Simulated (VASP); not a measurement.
# Ru (P6_3/mmc) in VASP: a series of runs

Ru is run at these levels: r2SCAN; tasks: single point.

Program: VASP 6.6.1. These are calculated values, not measurements. Logs are shortened: lines on timing, memory, paths and dates and some standing lists are left out, and cuts for length are marked.

## 1. The cell of the first run

It takes space group P6_3/mmc (No. 194, hexagonal). The conventional cell has a = 2.922 Å, b = 2.922 Å, c = 4.282 Å, α = 90.00°, β = 90.00°, γ = 120.00°. Within 3.6 Å of Ru (site symmetry -6m2) lie 12 Ru at 2.73 to 2.92 Å.

## 2. Single point, r2SCAN (strain +0.080 along x and y, +0.000 along z)

The input, POSCAR:

```
Ru
1.0
    2.9222632810      0.0000000000      0.0000000000
   -1.4611316405      2.5307542379      0.0000000000
    0.0000000000      0.0000000000      4.2819000000
Ru
2
Direct
    0.3333333333      0.6666666667      0.2500000000
    0.6666666667      0.3333333333      0.7500000000
```

The input, INCAR.step1:

```
PREC = Accurate
ENCUT = 520
ISMEAR = 0
SIGMA = 0.15
LREAL = F
LASPH = T
NELM = 60
NBANDS = 21
GGA = PE
ALGO = Normal
EDIFF = 1E-4
LWAVE = T
LCHARG = F
```

The input, INCAR.step2:

```
PREC = Accurate
ENCUT = 520
EDIFF = 1E-7
ISMEAR = 0
SIGMA = 0.15
LREAL = F
LASPH = T
NELM = 60
ALGO = Normal
ISIF = 2
LWAVE = F
LCHARG = F
METAGGA = R2SCAN
LMIXTAU = T
NBANDS = 21
ISTART = 1
```

The input, KPOINTS:

```
regular mesh
0
Gamma
  24 24 12
```

Potentials or basis: VASP PAW PBE potentials, release 64 (Ru_pv).

The run is started by

```bash
> cat potpaw_PBE.64/Ru_pv/POTCAR > POTCAR
> cp INCAR.step1 INCAR
> mpirun -np 1 vasp_std > vasp.out
> cp INCAR.step2 INCAR
> mpirun -np 1 vasp_std > vasp.out
```

OUTCAR:

```text
PREC = Accurate
   ENCUT = 520
   EDIFF = 1E-7
   ISMEAR = 0
   LREAL = F
   LASPH = T
   NELM = 60
   ISIF = 2
   METAGGA = R2SCAN
   ISTART = 1

 ion  position               nearest neighbor table
   1  0.333  0.667  0.250-   2 2.73   2 2.73   2 2.73   2 2.73   2 2.73   2 2.73
   2  0.667  0.333  0.750-   1 2.73   1 2.73   1 2.73   1 2.73   1 2.73   1 2.73

  LATTYP: Found a hexagonal cell.
 ALAT       =     2.9222632810
 C/A-ratio  =     1.4652683856

  Lattice vectors:

 A1 = (   2.9222632810,   0.0000000000,   0.0000000000)
 A2 = (  -1.4611316405,   2.5307542379,   0.0000000000)
 A3 = (   0.0000000000,   0.0000000000,   4.2819000000)

Analysis of symmetry for initial positions (statically):
=====================================================================
 Subroutine PRICEL returns:
 Original cell was already a primitive cell.

 Routine SETGRP: Setting up the symmetry group for a
 hexagonal supercell.

 Subroutine GETGRP returns: Found 24 space group operations
 (whereof 12 operations were pure point group operations)
 out of a pool of 24 trial point group operations.

The static configuration has the point symmetry D_3d.
 The point group associated with its full space group is D_6h.

Analysis of symmetry for dynamics (positions and initial velocities):
=====================================================================
 Subroutine PRICEL returns:
 Original cell was already a primitive cell.

 Routine SETGRP: Setting up the symmetry group for a
 hexagonal supercell.

 Subroutine GETGRP returns: Found 24 space group operations
 (whereof 12 operations were pure point group operations)
 out of a pool of 24 trial point group operations.

The dynamic configuration has the point symmetry D_3d.
 The point group associated with its full space group is D_6h.

 Subroutine INISYM returns: Found 24 space group operations
 (whereof 12 operations are pure point group operations),
 and found     1 'primitive' translations

----------------------------------------------------------------------------------------

                                     Primitive cell

  volume of cell :      31.6669

  direct lattice vectors                    reciprocal lattice vectors
     2.922263281  0.000000000  0.000000000     0.342200515  0.197569560  0.000000000
    -1.461131641  2.530754238  0.000000000     0.000000000  0.395139119  0.000000000
     0.000000000  0.000000000  4.281900000     0.000000000  0.000000000  0.233541185

  length of vectors
     2.922263281  2.922263281  4.281900000     0.395139119  0.395139119  0.233541185

  position of ions in fractional coordinates (direct lattice)
     0.333333333  0.666666667  0.250000000
     0.666666667  0.333333333  0.750000000

  ion indices of the primitive-cell ions
   primitive index   ion index
                 1           1
                 2           2

----------------------------------------------------------------------------------------

 KPOINTS: regular mesh

Automatic generation of k-mesh.
 Grid dimensions read from file:
 generate k-points for:   24   24   12

 Generating k-lattice:

  Cartesian coordinates                     Fractional coordinates (reciprocal lattice)
     0.014258355  0.008232065  0.000000000     0.041666667  0.000000000  0.000000000
     0.000000000  0.016464130  0.000000000     0.000000000  0.041666667  0.000000000
     0.000000000  0.000000000  0.019461765     0.000000000  0.000000000  0.083333333

  Length of vectors
     0.016464130  0.016464130  0.019461765

  Shift w.r.t. Gamma in fractional coordinates (k-lattice)
     0.000000000  0.000000000  0.000000000

 Subroutine IBZKPT returns following result:
 ===========================================

 Found    427 irreducible k-points:

 Following reciprocal coordinates:
            Coordinates               Weight
  0.000000  0.000000  0.000000      1.000000
  0.041667  0.000000  0.000000      6.000000
  0.083333  0.000000  0.000000      6.000000
  0.125000  0.000000  0.000000      6.000000
  0.166667  0.000000  0.000000      6.000000
  0.208333  0.000000  0.000000      6.000000
[... 16 lines left out ...]
  0.416667  0.041667  0.000000     12.000000
  0.458333  0.041667  0.000000     12.000000
 [... further k-points ...]
   k-points           NKPTS =    427   k-points in BZ     NKDIM =    427   number of bands    NBANDS=     21
   number of dos      NEDOS =    301   number of ions     NIONS =      2
   total plane-waves  NPLWV =  18432
   dimension x,y,z NGX =    24 NGY =   24 NGZ =   32
   dimension x,y,z NGXF=    48 NGYF=   48 NGZF=   64
   ions per type =               2
   NGX,Y,Z   is equivalent  to a cutoff of  13.65, 13.65, 12.42 a.u.
   NGXF,Y,Z  is equivalent  to a cutoff of  27.31, 27.31, 24.85 a.u.
 SYSTEM =  unknown system
   PREC   = accura    normal or accurate (medium, high low for compatibility)
   ISTART =      1    job   : 0-new  1-cont  2-samecut
   ICHARG =      0    charge: 1-file 2-atom 10-const
   ISPIN  =      1    spin polarized calculation?
   LNONCOLLINEAR =      F non collinear calculations
   LSORBIT =      F    spin-orbit coupling
   LASPH  =      T    aspherical Exc in radial PAW
   ENCUT  =  520.0 eV  38.22 Ry    6.18 a.u.   5.43  5.43  7.96*2*pi/ulx,y,z
   NELM   =     60;   NELMIN=  2; NELMDL=  0     # of ELM steps
   EDIFF  = 0.1E-06   stopping-criterion for ELM
   LREAL  =      F    real-space projection
   EDIFFG = 0.1E-05   stopping-criterion for IOM
   NSW    =      0    number of steps for IOM
   IBRION =     -1    ionic relax: 0-MD 1-quasi-New 2-CG
   NFREE  =      0    steps in history (QN), initial steepest desc. (CG)
   ISIF   =      2    stress and relaxation
   ISYM   =      2    0-nonsym 1-usesym 2-fastsym
   POTIM  = 0.5000    time-step for ionic-motion
   TEBEG  =    0.0;   TEEND  =   0.0 temperature during run
   PSTRESS=    0.0 pullay stress
   NELECT =      28.0000    total number of electrons
   NUPDOWN=      -1.0000    fix difference up-down
   EMIN   =  10.00;   EMAX   =-10.00  energy-range for DOS
   EFERMI =   0.00;   METHOD = LEGACY
   ISMEAR =     0;   SIGMA  =   0.15  broadening in eV -4-tet -1-fermi 0-gaus
   EFERMI_NEDOS =   21; number of points for ismear=-14 and -15
   IALGO  =     38    algorithm
   IMIX   =      4    mixing-type and parameters
     AMIX     =   0.40;   BMIX     =  1.00
     AMIX_MAG =   1.60;   BMIX_MAG =  1.00
  volume/ion in A,a.u.               =      15.83       106.85
  Fermi-wavevector in a.u.,A,eV,Ry     =   1.571299  2.969325 33.592529  2.468981
  Thomas-Fermi vector in A             =   2.672904
   LORBIT       =      0    0 simple, 1 ext, 2 COOP (PROOUT), +10 PAW based schemes
   METAGGA = R2SCAN    functional components
   LHFCALC =     F    Hartree Fock is set to
   AEXX    =    0.0000 exact exchange contribution
   IVDW    =     0    specifies the selected vdW correction
   LEPSILON=     F    determine dielectric tensor
   LRPA    =     F    only Hartree local field effects (RPA)
 non-spin polarized calculation
 Gauss-broadening in eV      SIGMA  =   0.15
  energy-cutoff  :      520.00
  volume of cell :       31.67
 maximum number of plane-waves:       883
 NGX is ok and might be reduce to    24

 number of electron      27.9999996 magnetization

 Free energy of the ion-electron system (eV)
  ---------------------------------------------------
  ext. energy  EPLUGINS =         0.00000000
  ---------------------------------------------------
  free energy    TOTEN  =       -50.20485440 eV

  energy without entropy =      -50.18383097  energy(sigma->0) =      -50.19434269

 E-fermi :  10.1325     XC(G=0): -14.3217

 val. band max:       10.1308271849   @ k =   0.1667   0.1667   0.1667
 cond. band min:      10.1364080473   @ k =   0.1667   0.1250   0.1667
 fundamental gap:      0.0055808624
 Fermi energy:        10.1324769258

 k-point     1 :       0.0000    0.0000    0.0000
  band No.  band energies     occupation
      1     -34.5254      2.00000
      2     -33.9104      2.00000
      3     -33.9103      2.00000
      4     -33.7431      2.00000
      5     -33.7431      2.00000
      6     -33.6602      2.00000
[... 13 lines left out ...]
     20      18.5527      0.00000
     21      20.2005      0.00000

 k-point     2 :       0.0417    0.0000    0.0000
  band No.  band energies     occupation
      1     -34.5214      2.00000
      2     -33.9163      2.00000
      3     -33.9129      2.00000
      4     -33.7497      2.00000
      5     -33.7436      2.00000
      6     -33.6628      2.00000
[... 13 lines left out ...]
     20      18.5525      0.00000
     21      20.1953      0.00000

 k-point     3 :       0.0833    0.0000    0.0000
  band No.  band energies     occupation
      1     -34.5095      2.00000
      2     -33.9339      2.00000
      3     -33.9202      2.00000
      4     -33.7691      2.00000
      5     -33.7451      2.00000
      6     -33.6706      2.00000
[... 13 lines left out ...]
     20      18.5525      0.00000
     21      20.1793      0.00000

 k-point     4 :       0.1250    0.0000    0.0000
  band No.  band energies     occupation
      1     -34.4901      2.00000
      2     -33.9619      2.00000
      3     -33.9316      2.00000
      4     -33.7997      2.00000
      5     -33.7477      2.00000
      6     -33.6834      2.00000
[... 13 lines left out ...]
     20      18.5525      0.00000
     21      20.1526      0.00000

 k-point     5 :       0.1667    0.0000    0.0000
  band No.  band energies     occupation
      1     -34.4637      2.00000
      2     -33.9986      2.00000
      3     -33.9461      2.00000
      4     -33.8391      2.00000
      5     -33.7514      2.00000
      6     -33.7011      2.00000
[... 13 lines left out ...]
     20      18.5525      0.00000
     21      20.1168      0.00000
[... 382 lines left out ...]
     20      18.8268      0.00000
     21      19.7504      0.00000

 k-point    22 :       0.3750    0.0417    0.0000
  band No.  band energies     occupation
      1     -34.2462      2.00000
      2     -34.2305      2.00000
      3     -34.0764      2.00000
      4     -34.0299      2.00000
      5     -33.8640      2.00000
      6     -33.7838      2.00000
[... 13 lines left out ...]
     20      18.5526      0.00000
     21      20.4151      0.00000

 k-point    23 :       0.4167    0.0417    0.0000
  band No.  band energies     occupation
      1     -34.2543      2.00000
      2     -34.2128      2.00000
      3     -34.0958      2.00000
      4     -34.0407      2.00000
      5     -33.8921      2.00000
      6     -33.7871      2.00000
[... 13 lines left out ...]
     20      18.5526      0.00000
     21      20.5895      0.00000

 k-point    24 :       0.4583    0.0417    0.0000
  band No.  band energies     occupation
      1     -34.2666      2.00000
      2     -34.1928      2.00000
      3     -34.1061      2.00000
      4     -34.0460      2.00000
      5     -33.9092      2.00000
      6     -33.7889      2.00000
[... 13 lines left out ...]
     20      18.5525      0.00000
     21      20.7301      0.00000

 [... further k-points ...]

------------------------ aborting loop because EDIFF is reached ----------------------------------------

  FORCE on cell =-STRESS in cart. coord.  units (eV):
  Direction    XX          YY          ZZ          XY          YZ          ZX
  --------------------------------------------------------------------------------------
  -------------------------------------------------------------------------------------
  Total       -7.7534575     -7.7534575     -4.6306229     -0.0000000      0.0000000      0.0000000
  in kB     -392.2836066   -392.2836066   -234.2848249     -0.0000000      0.0000000      0.0000000
  external PRESSURE =    -339.6173461 kB  Pullay stress =       0.0000000 kB

 VOLUME and BASIS-vectors are now :
 -----------------------------------------------------------------------------
  energy-cutoff  :      520.00
  volume of cell :       31.67
      direct lattice vectors                 reciprocal lattice vectors
     2.922263281  0.000000000  0.000000000     0.342200515  0.197569560  0.000000000
    -1.461131641  2.530754238  0.000000000     0.000000000  0.395139119  0.000000000
     0.000000000  0.000000000  4.281900000     0.000000000  0.000000000  0.233541185

 POSITION                                       TOTAL-FORCE (eV/Angst)
 -----------------------------------------------------------------------------------
     -0.00000      1.68717      1.07048         0.000000     -0.000000      0.000000
      1.46113      0.84358      3.21143        -0.000000      0.000000      0.000000
 -----------------------------------------------------------------------------------
    total drift:                               -0.000000      0.000000     -0.000000

  FREE ENERGIE OF THE ION-ELECTRON SYSTEM (eV)
  ---------------------------------------------------
  free  energy   TOTEN  =       -50.2048543986 eV

  energy  without entropy=      -50.1838309735  energy(sigma->0) =      -50.19434269
```

It took 13 min on 1 thread of Intel Xeon 6975P-C (Granite Rapids), shared host; peak memory 0.33 GiB.

Results:

| Property | Result |
| --- | --- |
| Free energy | -50.2049 eV |
| Pressure | -34.0 GPa |
| Band gap on the k mesh | zero (bands 14 and 15 overlap by 2.47 eV) |

Levels at points of the mesh, in eV from the Fermi level:
```
           k point  band 11  band 12  band 13  band 14  band 15  band 16  band 17  band 18
(0.00, 0.00, 0.00)    -1.68    -1.68    -1.53    -1.53    -1.41     0.96     0.96     2.09
(0.50, 0.00, 0.00)    -1.82    -1.44    -0.92     0.73     1.22     1.77     3.24     5.04
(0.00, 0.00, 0.50)    -2.57    -2.57    -1.99    -1.99     0.49     0.49     0.49     0.49
(0.50, 0.00, 0.50)    -1.16    -1.16     0.31     0.31     1.06     1.06     2.91     2.91
```

Caveat: the cell differs from its parent crystal (strain +0.080 along x and y, +0.000 along z); the stress differs along the axes, from -39 to -23 GPa; the PAW data sets were made with another functional, which shifts forces and pressure a little.

(Continued in part 2 of 2.)
